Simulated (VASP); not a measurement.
# ZnS (P1) in VASP: single point with PBEsol

Aim: the single point of ZnS with PBEsol.

All numbers are computed with VASP 6.6.1; they aren't measurements. Logs are shortened: lines on timing, memory, paths and dates and some standing lists are left out, and cuts for length are marked.

## 1. The cell of the first run

The typed cell holds 32 atoms: a = 9.277 Å, b = 9.277 Å, c = 9.277 Å, α = 109.47°, β = 109.47°, γ = 109.47°.

## 2. Single point, PBEsol

The input, INCAR:

```
PREC = Accurate
ENCUT = 520
EDIFF = 1E-7
ISMEAR = 0
SIGMA = 0.02
LREAL = Auto
LASPH = True
NELM = 80
ALGO = Normal
ISIF = 2
LWAVE = False
LCHARG = False
GGA = PS
NBANDS = 166
KPAR = 2
NCORE = 2
```

The input, KPOINTS:

```
Automatic mesh
0
Gamma
  2 2 2
  0.5 0.5 0.5
```

The input, POSCAR:

```
ZnS
1.0
   -5.3561494797     -5.3561494797      5.3561494797
    5.3561494797      5.3561494797      5.3561494797
   -5.3561494797      5.3561494797     -5.3561494797
Zn S
16 16
Direct
    0.2499376859      0.5010796370      0.2500395505
    0.4999947412      0.5012852717      0.0002513202
    0.2498631688      0.7512551882      0.0005104761
    0.7500917842      0.5011877588      0.7501882630
    0.4999274148      0.7513143016      0.7503191851
    0.2501958133      0.0010805403      0.7501855189
    0.0002266299      0.5014783733      0.5002949398
    0.7499624565      0.7513432489      0.5005806818
    0.4999360897      0.0013107161      0.5000873367
    0.2499146494      0.2514084945      0.5006882164
   -0.0001615587      0.7516050487      0.2503664011
    0.7499110204      0.0013020764      0.2501010372
    0.4998151685      0.2512866277      0.2503899390
    0.0000544134      0.0013197558      0.0002398079
    0.7500072786      0.2515662529      0.0006343946
   -0.0002805182      0.2511542212      0.7501547650
   -0.0001867861      0.2512257504      0.0002457630
    0.2498916643      0.2511580710      0.7504530226
    0.0000407561      0.5012668413      0.7502313036
    0.4998634468      0.2513374303      0.5003637810
    0.2501163731      0.5013322936      0.5002520757
   -0.0000720353      0.7513105179      0.5003419321
    0.7499731979      0.2513861267      0.2504929196
    0.5000844535      0.5013540960      0.2503305171
    0.2498001434      0.7511853995      0.2503713294
    0.0000395107      0.0014718766      0.2503537456
    0.7500395225      0.5014263503      0.0003125063
    0.4998735464      0.7512677910      0.0002811054
    0.2499954537      0.0012496860      0.0002538358
    0.7499874213      0.7512791454      0.7504658955
    0.5002431763      0.0014200797      0.7503280542
    0.7498845471      0.0011811912      0.5001113984
```

Potentials or basis: VASP PAW PBE potentials, release 64 (Zn, S).

Command:

```bash
cat potpaw_PBE.64/Zn/POTCAR potpaw_PBE.64/S/POTCAR > POTCAR
mpirun -np 4 vasp_std > vasp.out
```

OUTCAR:

```text
PREC = Accurate
   ENCUT = 520
   EDIFF = 1E-7
   ISMEAR = 0
   LREAL = Auto
   LASPH = True
   NELM = 80
   ISIF = 2
   GGA = PS

 ion  position               nearest neighbor table
   1  0.250  0.501  0.250-  17 2.32  24 2.32  25 2.32  21 2.32
   2  0.500  0.501  0.000-  27 2.32  18 2.32  28 2.32  24 2.32
   3  0.250  0.751  0.001-  25 2.32  19 2.32  29 2.32  28 2.32
   4  0.750  0.501  0.750-  19 2.32  20 2.32  30 2.32  27 2.32
   5  0.500  0.751  0.750-  21 2.32  28 2.32  31 2.32  30 2.32
   6  0.250  0.001  0.750-  31 2.32  22 2.32  29 2.32  18 2.32
[... 24 lines left out ...]
  31  0.500  0.001  0.750-   6 2.32   5 2.32  15 2.32   9 2.32
  32  0.750  0.001  0.500-  16 2.32   9 2.32   8 2.32  12 2.32

  LATTYP: Found a body centered cubic cell.
 ALAT       =    10.7122989594

  Lattice vectors:

 A1 = (  -5.3561494797,  -5.3561494797,   5.3561494797)
 A2 = (   5.3561494797,   5.3561494797,   5.3561494797)
 A3 = (  -5.3561494797,   5.3561494797,  -5.3561494797)

Analysis of symmetry for initial positions (statically):
=====================================================================
 Subroutine PRICEL returns:
 Original cell was already a primitive cell.

 Routine SETGRP: Setting up the symmetry group for a
 body centered cubic supercell.

 Subroutine GETGRP returns: Found  1 space group operations
 (whereof  1 operations were pure point group operations)
 out of a pool of 48 trial point group operations.

The static configuration has the point symmetry C_1 .

Analysis of symmetry for dynamics (positions and initial velocities):
=====================================================================
 Subroutine PRICEL returns:
 Original cell was already a primitive cell.

 Routine SETGRP: Setting up the symmetry group for a
 body centered cubic supercell.

 Subroutine GETGRP returns: Found  1 space group operations
 (whereof  1 operations were pure point group operations)
 out of a pool of 48 trial point group operations.

The dynamic configuration has the point symmetry C_1 .

 Subroutine INISYM returns: Found  1 space group operations
 (whereof  1 operations are pure point group operations),
 and found     1 'primitive' translations

----------------------------------------------------------------------------------------

                                     Primitive cell

  volume of cell :     614.6361

  direct lattice vectors                    reciprocal lattice vectors
    -5.356149480 -5.356149480  5.356149480    -0.093350643  0.000000000  0.093350643
     5.356149480  5.356149480  5.356149480     0.000000000  0.093350643  0.093350643
    -5.356149480  5.356149480 -5.356149480    -0.093350643  0.093350643  0.000000000

  length of vectors
     9.277123032  9.277123032  9.277123032     0.132017746  0.132017746  0.132017746

  position of ions in fractional coordinates (direct lattice)
     0.249937686  0.501079637  0.250039550
     0.499994741  0.501285272  0.000251320
     0.249863169  0.751255188  0.000510476
     0.750091784  0.501187759  0.750188263
     0.499927415  0.751314302  0.750319185
     0.250195813  0.001080540  0.750185519
[... 24 lines left out ...]
     0.500243176  0.001420080  0.750328054
     0.749884547  0.001181191  0.500111398

  ion indices of the primitive-cell ions
   primitive index   ion index
                 1           1
                 2           2
                 3           3
                 4           4
                 5           5
                 6           6
[... 24 lines left out ...]
                31          31
                32          32

----------------------------------------------------------------------------------------

 KPOINTS: Automatic mesh

Automatic generation of k-mesh.
 Grid dimensions read from file:
 generate k-points for:    2    2    2

 Generating k-lattice:

  Cartesian coordinates                     Fractional coordinates (reciprocal lattice)
    -0.046675322  0.000000000  0.046675322     0.500000000  0.000000000  0.000000000
     0.000000000  0.046675322  0.046675322     0.000000000  0.500000000  0.000000000
    -0.046675322  0.046675322  0.000000000     0.000000000  0.000000000  0.500000000

  Length of vectors
     0.066008873  0.066008873  0.066008873

  Shift w.r.t. Gamma in fractional coordinates (k-lattice)
     0.500000000  0.500000000  0.500000000

 Subroutine IBZKPT returns following result:
 ===========================================

 Found      4 irreducible k-points:

 Following reciprocal coordinates:
            Coordinates               Weight
  0.250000  0.250000  0.250000      2.000000
 -0.250000  0.250000  0.250000      2.000000
  0.250000 -0.250000  0.250000      2.000000
  0.250000  0.250000 -0.250000      2.000000
   k-points           NKPTS =      4   k-points in BZ     NKDIM =      4   number of bands    NBANDS=    166
   number of dos      NEDOS =    301   number of ions     NIONS =     32
   total plane-waves  NPLWV = 343000
   dimension x,y,z NGX =    70 NGY =   70 NGZ =   70
   dimension x,y,z NGXF=   140 NGYF=  140 NGZF=  140
   ions per type =              16  16
   NGX,Y,Z   is equivalent  to a cutoff of  12.54, 12.54, 12.54 a.u.
   NGXF,Y,Z  is equivalent  to a cutoff of  25.09, 25.09, 25.09 a.u.
 SYSTEM =  unknown system
   PREC   = accura    normal or accurate (medium, high low for compatibility)
   ISTART =      0    job   : 0-new  1-cont  2-samecut
   ICHARG =      2    charge: 1-file 2-atom 10-const
   ISPIN  =      1    spin polarized calculation?
   LNONCOLLINEAR =      F non collinear calculations
   LSORBIT =      F    spin-orbit coupling
   LASPH  =      T    aspherical Exc in radial PAW
   ENCUT  =  520.0 eV  38.22 Ry    6.18 a.u.  17.25 17.25 17.25*2*pi/ulx,y,z
   NELM   =     80;   NELMIN=  2; NELMDL= -5     # of ELM steps
   EDIFF  = 0.1E-06   stopping-criterion for ELM
   LREAL  =      T    real-space projection
   EDIFFG = 0.1E-05   stopping-criterion for IOM
   NSW    =      0    number of steps for IOM
   IBRION =     -1    ionic relax: 0-MD 1-quasi-New 2-CG
   NFREE  =      0    steps in history (QN), initial steepest desc. (CG)
   ISIF   =      2    stress and relaxation
   ISYM   =      2    0-nonsym 1-usesym 2-fastsym
   POTIM  = 0.5000    time-step for ionic-motion
   TEBEG  =    0.0;   TEEND  =   0.0 temperature during run
   PSTRESS=    0.0 pullay stress
   NELECT =     288.0000    total number of electrons
   NUPDOWN=      -1.0000    fix difference up-down
   EMIN   =  10.00;   EMAX   =-10.00  energy-range for DOS
   EFERMI =   0.00;   METHOD = LEGACY
   ISMEAR =     0;   SIGMA  =   0.02  broadening in eV -4-tet -1-fermi 0-gaus
   EFERMI_NEDOS =   21; number of points for ismear=-14 and -15
   IALGO  =     38    algorithm
   IMIX   =      4    mixing-type and parameters
     AMIX     =   0.40;   BMIX     =  1.00
     AMIX_MAG =   1.60;   BMIX_MAG =  1.00
  volume/ion in A,a.u.               =      19.21       129.62
  Fermi-wavevector in a.u.,A,eV,Ry     =   1.271549  2.402878 21.998388  1.616836
  Thomas-Fermi vector in A             =   2.404476
   LORBIT       =      0    0 simple, 1 ext, 2 COOP (PROOUT), +10 PAW based schemes
   GGA     = PS    functional components
   LHFCALC =     F    Hartree Fock is set to
   AEXX    =    0.0000 exact exchange contribution
   IVDW    =     0    specifies the selected vdW correction
   LEPSILON=     F    determine dielectric tensor
   LRPA    =     F    only Hartree local field effects (RPA)
 non-spin polarized calculation
 Gauss-broadening in eV      SIGMA  =   0.02
  energy-cutoff  :      520.00
  volume of cell :      614.64
 maximum number of plane-waves:     16536
 NGX is ok and might be reduce to    70

 number of electron     287.9999863 magnetization

 Free energy of the ion-electron system (eV)
  ---------------------------------------------------
  ext. energy  EPLUGINS =         0.00000000
  ---------------------------------------------------
  free energy    TOTEN  =      -121.44433666 eV

  energy without entropy =     -121.44433666  energy(sigma->0) =     -121.44433666

 E-fermi :   1.9619     XC(G=0):  -9.9756

 val. band max:        1.8283354002   @ k =   0.2500  -0.2500   0.2500
 cond. band min:       5.5762278872   @ k =  -0.2500   0.2500   0.2500
 fundamental gap:      3.7478924870
 Fermi energy:         1.9619408993

 k-point     1 :       0.2500    0.2500    0.2500
  band No.  band energies     occupation
      1     -10.6310      2.00000
      2     -10.6308      2.00000
      3     -10.6302      2.00000
      4     -10.6299      2.00000
      5      -9.9318      2.00000
      6      -9.9314      2.00000
[... 148 lines left out ...]
    155       6.4676      0.00000
    156       6.4680      0.00000

 k-point     2 :      -0.2500    0.2500    0.2500
  band No.  band energies     occupation
      1     -10.9149      2.00000
      2     -10.3749      2.00000
      3     -10.3742      2.00000
      4     -10.3741      2.00000
      5     -10.3737      2.00000
      6     -10.1000      2.00000
[... 148 lines left out ...]
    155       7.0557      0.00000
    156       7.0558      0.00000

 k-point     3 :       0.2500   -0.2500    0.2500
  band No.  band energies     occupation
      1     -10.9149      2.00000
      2     -10.3745      2.00000
      3     -10.3745      2.00000
      4     -10.3740      2.00000
      5     -10.3738      2.00000
      6     -10.1002      2.00000
[... 148 lines left out ...]
    155       7.0556      0.00000
    156       7.0559      0.00000

 k-point     4 :       0.2500    0.2500   -0.2500
  band No.  band energies     occupation
      1     -10.9149      2.00000
      2     -10.3747      2.00000
      3     -10.3742      2.00000
      4     -10.3742      2.00000
      5     -10.3737      2.00000
      6     -10.1000      2.00000
[... 148 lines left out ...]
    155       7.0557      0.00000
    156       7.0558      0.00000
 [bands above 156 left out]

------------------------ aborting loop because EDIFF is reached ----------------------------------------

  FORCE on cell =-STRESS in cart. coord.  units (eV):
  Direction    XX          YY          ZZ          XY          YZ          ZX
  --------------------------------------------------------------------------------------
  -------------------------------------------------------------------------------------
  Total        0.9116821      0.9156007      0.9116780      0.0031095      0.0128280      0.0045836
  in kB        2.3764898      2.3867045      2.3764792      0.0081056      0.0334387      0.0119481
  external PRESSURE =       2.3798912 kB  Pullay stress =       0.0000000 kB

 VOLUME and BASIS-vectors are now :
 -----------------------------------------------------------------------------
  energy-cutoff  :      520.00
  volume of cell :      614.64
      direct lattice vectors                 reciprocal lattice vectors
    -5.356149480 -5.356149480  5.356149480    -0.093350643  0.000000000  0.093350643
     5.356149480  5.356149480  5.356149480     0.000000000  0.093350643  0.093350643
    -5.356149480  5.356149480 -5.356149480    -0.093350643  0.093350643  0.000000000

 POSITION                                       TOTAL-FORCE (eV/Angst)
 -----------------------------------------------------------------------------------
      0.00590      2.68440      2.68331        -0.002064      0.004783      0.000593
      0.00557      0.00826      5.36166         0.000461      0.001298     -0.000034
      2.68280      2.68826      5.35941         0.001209     -0.003719      0.004278
     -5.35129      2.68495      2.68392         0.000214      0.004773     -0.001987
     -2.67236      5.36529      2.68302        -0.001299      0.000510      0.001716
     -5.35240      2.68381     -2.67223         0.001728      0.007302     -0.001034
[... 24 lines left out ...]
     -6.69064      1.34710     -1.33189         0.001009      0.001292     -0.000189
     -6.68884     -1.33150      1.34415        -0.000694      0.000441      0.001895
 -----------------------------------------------------------------------------------
    total drift:                                0.017838      0.035552      0.011693

  FREE ENERGIE OF THE ION-ELECTRON SYSTEM (eV)
  ---------------------------------------------------
  free  energy   TOTEN  =      -121.4443366595 eV

  energy  without entropy=     -121.4443366595  energy(sigma->0) =     -121.44433666
```

Wall time 8.3 min (4 MPI ranks of Oxide Virtual Turin-like, shared host); peak memory 0.48 GiB.

Results:

- Free energy: -121.4443 eV
- Pressure: 0.2 GPa
- Largest force: 0.011 eV/Å
- Band gap on the k mesh: 3.75 eV

Forces in eV/Å, atoms in the order of the input:
```
Zn  -0.002  0.005  0.001
Zn   0.000  0.001  0.000
Zn   0.001 -0.004  0.004
Zn   0.000  0.005 -0.002
Zn  -0.001  0.001  0.002
Zn   0.002  0.007 -0.001
Zn  -0.001 -0.001 -0.006
Zn   0.003 -0.004  0.003
Zn  -0.004  0.002 -0.003
Zn   0.002 -0.006  0.004
Zn  -0.008 -0.007 -0.004
Zn  -0.004  0.000 -0.003
Zn   0.000 -0.004  0.004
Zn  -0.001  0.003 -0.001
Zn   0.001 -0.005  0.000
Zn  -0.004 -0.001  0.001
S    0.000 -0.002 -0.001
S    0.002  0.002  0.000
S   -0.001  0.002  0.002
S   -0.002 -0.001 -0.004
S    0.001  0.001 -0.001
S    0.001 -0.001  0.001
S    0.005  0.002  0.000
S    0.001  0.002 -0.001
S    0.002  0.002  0.001
S    0.004  0.004  0.005
S    0.000  0.000  0.001
S    0.000 -0.001 -0.004
S   -0.002 -0.001  0.002
S    0.003 -0.001 -0.002
S    0.001  0.001  0.000
S   -0.001  0.000  0.002
```

Caveat: the PAW data sets were made with another functional, which shifts forces and pressure a little; a shifted mesh leaves out Γ, where band edges can lie. A k mesh can miss the band edges.
